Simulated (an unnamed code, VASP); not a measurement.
Al3GaAs4: VASP beside the unnamed code

File POSCAR:

```
Al3GaAs4
1.0
    4.0161484720      0.0000000000      0.0000000000
    0.0000000000      8.0282496333      0.0000000000
    0.0000000000      0.0000000000      5.6710988582
Al As Ga
3 4 1
Direct
    0.0000000000      0.7497988411      0.0000362120
    0.5000000000      0.0000000000      0.5005636556
    0.0000000000      0.2502011589      0.0000362120
    0.5000000000      0.7501811597      0.2495383796
    0.0000000000      0.0000000000      0.7503419566
    0.5000000000      0.2498188403      0.2495383796
    0.0000000000      0.5000000000      0.7502534569
    0.5000000000      0.5000000000      0.4996917477
```

INCAR.step1

```
SYSTEM = Al3GaAs4
ALGO     = Normal         ! electronic algorithm
EDIFF    = 1E-5           ! SCF threshold, eV
ENCUT    = 550            ! plane-wave cutoff, eV
GGA      = PE             ! functional
GGA_COMPAT= .FALSE.      
ISMEAR   = 0              ! smearing method
LASPH    = .TRUE.         ! aspherical terms in the spheres
LCHARG   = .FALSE.        ! write CHGCAR
LREAL    = .FALSE.        ! projectors in reciprocal space
LWAVE    = .TRUE.         ! write WAVECAR
NBANDS   = 31             ! bands
NELM     = 120            ! most SCF steps
PREC     = Accurate       ! precision mode
SIGMA    = 0.01           ! smearing width, eV
```

The input INCAR.step2:

```
SYSTEM = Al3GaAs4
ALGO     = Normal         ! electronic algorithm
EDIFF    = 1E-6           ! SCF threshold, eV
ENCUT    = 550            ! plane-wave cutoff, eV
GGA_COMPAT= .FALSE.      
ISIF     = 2              ! what is computed and relaxed
ISMEAR   = 0              ! smearing method
ISTART   = 1            
LASPH    = .TRUE.         ! aspherical terms in the spheres
LCHARG   = .FALSE.        ! write CHGCAR
LMIXTAU  = .TRUE.       
LREAL    = .FALSE.        ! projectors in reciprocal space
LWAVE    = .FALSE.        ! write WAVECAR
METAGGA  = R2SCAN         ! meta-GGA
NBANDS   = 31             ! bands
NELM     = 120            ! most SCF steps
PREC     = Accurate       ! precision mode
SIGMA    = 0.01           ! smearing width, eV
```

File KPOINTS:

```
k-points
0
G
  6 4 4
  0 0 0
```

Input for the unnamed code:

```yaml
crystal:
  lattice:
    - [4.016148472, 0.0, 0.0]
    - [0.0, 8.0282496333, 0.0]
    - [0.0, 0.0, 5.6710988582]
  atoms:
    - { symbol: Al, position: [0.0, 0.7497988411, 3.6212e-05] }
    - { symbol: As, position: [0.5, 0.7501811597, 0.2495383796] }
    - { symbol: Al, position: [0.5, 0.0, 0.5005636556] }
    - { symbol: As, position: [0.0, 0.0, 0.7503419566] }
    - { symbol: Al, position: [0.0, 0.2502011589, 3.6212e-05] }
    - { symbol: As, position: [0.5, 0.2498188403, 0.2495383796] }
    - { symbol: Ga, position: [0.5, 0.5, 0.4996917477] }
    - { symbol: As, position: [0.0, 0.5, 0.7502534569] }
kpoints:
  mp_grid: { grid: [6, 4, 4] }
  band_path:
    path:
      - [0.0, 0.0, 0.0]
      - [0.5, 0.0, 0.0]
      - [0.5, 0.5, 0.0]
      - [0.0, 0.5, 0.0]
      - [0.0, 0.0, 0.5]
      - [0.5, 0.0, 0.5]
      - [0.5, 0.5, 0.5]
      - [0.0, 0.5, 0.5]
      - [0.0, 0.0, -0.039062]
    npoints: 1
hamiltonian:
  xc: r2scan
scf:
  occupations: { method: fixed }
  n_extra_bands: 6
output:
  forces: true
  stress: true
  eigenvalues: true
```

Alike in both runs: task single point; functional r2SCAN; k mesh 6 × 4 × 4; no spin polarisation.

|  | VASP | unnamed code |
| --- | --- | --- |
| version | VASP 6.6.1 | unnamed code |
| potentials or method | VASP PAW PBE potentials, release 64 (Al, As, Ga_d) | plane waves, PAW |
| plane-wave cutoff (eV) | 550 | 500 |
| occupations | gaussian, width 0.01 eV | fixed |
| valence electrons in the cell | 42 | 82 |

|  | VASP | unnamed code | unnamed code less VASP |
| --- | --- | --- | --- |
| gap on the k mesh at the Fermi level (eV) | 1.80 | 1.80 | +0.008 |
| pressure (GPa) | 0.0 | 0.0 | +0.02 |
| rms of the force components (eV/Å) | 0.006 | 0.001 | -0.0045 |

VASP's potentials were made for PBE, not for r2SCAN. VASP's potentials hold 42 valence electrons a cell and the unnamed code's 82, so a difference there can come from the potentials and not from the codes.

How long it took:

|  | VASP | unnamed code |
| --- | --- | --- |
| wall time | not given | 26 s |
| run on | 1 core | 2 threads |
| processor | AMD EPYC 9755 | AMD EPYC 7R13 (Zen 3) |
| launch command | `mpirun -np 1 vasp_std > vasp.out` | `dft run input.yaml --threads 2 --pin off --max-ram 29491MiB --backend cpu --events-out ev --progress --plain --runs-dir out` |

Each time is that of a single run on a host shared with other jobs, which can slow it. A time includes anything else that the run computed. The unnamed code was a development build.
